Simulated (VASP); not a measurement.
Crystal: F.

```
F
1.0
     2.60088   -1.49171   -0.00667
     2.60088    1.49171   -0.00667
    -2.07944    0.00000    6.77946
F
4
Direct
  0.50540 0.50540 0.40258
  0.08530 0.08530 0.09712
  0.49460 0.49460 0.59742
  0.91470 0.91470 0.90288
```

Program: VASP 6.6.1. Alike in all runs: task single point; potentials or basis VASP PAW PBE potentials, release 64 (F); no spin polarisation; cell as given; k mesh 4 × 4 × 2; cutoff (eV) 520; smearing gaussian 0.01 eV.

**Question.** Order these runs on this cell by their band gap on the k mesh, lowest first.
A. level PBE-based screened hybrid with 100 % exact exchange; share of exact exchange 1; screening parameter 0.1 1/Å
B. level HSE06; share of exact exchange 0.25; screening parameter 0.2079 1/Å
C. level PBE-based screened hybrid with 35 % exact exchange; share of exact exchange 0.35; screening parameter 0.2078 1/Å

**Answer.** B (5.81 eV), C (7.10 eV), A (17.17 eV).

Caveats: all runs use coarse meshes.

A k mesh can miss the band edges.

Cost: 3 timed runs behind this (inputs of 4 atoms) needed 17 to 22 min of wall time each, on one MPI rank of Intel Xeon Platinum 8259CL (Skylake/Cascade Lake). For example: HSE06 single point, 21 min. Launch command: `mpirun -np 1 vasp_std > vasp.out`. The hosts were shared, so the times are rough.
